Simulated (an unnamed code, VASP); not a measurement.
**Two plane-wave programs on ScInF6**

```xyz
8
Lattice="0.0000 4.1250 4.1250 4.1250 0.0000 4.1250 4.1250 4.1250 0.0000" Properties=species:S:1:pos:R:3 pbc="T T T"
Sc    4.1250    4.1250    4.1250
In    0.0000    0.0000    0.0000
F     2.0972    4.1250    4.1250
F     6.1528    4.1250    4.1250
F     4.1250    2.0972    4.1250
F     4.1250    6.1528    4.1250
F     4.1250    4.1250    2.0972
F     4.1250    4.1250    6.1528
```

Alike in both runs: functional PBE; k mesh 6 × 6 × 6; occupations gaussian, width 0.02 eV; no spin polarisation.

The unnamed code relaxed the structure, and its values are those at the end. VASP's run is a single point on that final structure, the one shown.

```csv
,VASP,unnamed code
version,VASP 6.6.1,unnamed code
potentials or method,"VASP PAW PBE potentials, release 64 (Sc_sv, In_d, F)","scalar-relativistic, plane waves, PAW"
plane-wave cutoff (eV),520,420
valence electrons in the cell,66,66
```

```csv
,VASP,unnamed code,unnamed code less VASP
gap on the k mesh at the Fermi level (eV),5.73,5.75,+0.021
least direct gap on the mesh (eV),5.73,5.75,+0.021
pressure (GPa),0.4,0.0,-0.36
rms of the force components (eV/Å),0.013,0.001,-0.0114
```

How long it took:

- unnamed code: 17 s of wall time on 1 thread of an Arm Neoverse V1, started by `dft run input.yaml --threads 1 --pin off --max-ram 2048MiB --backend cpu --events-out ev --progress --plain --runs-dir out`.

Each time is that of a single run on a shared host, so it is rough. The unnamed code's time covers its whole relaxation, of 3 steps. The unnamed code was a development build. These times show the scale of the cost.
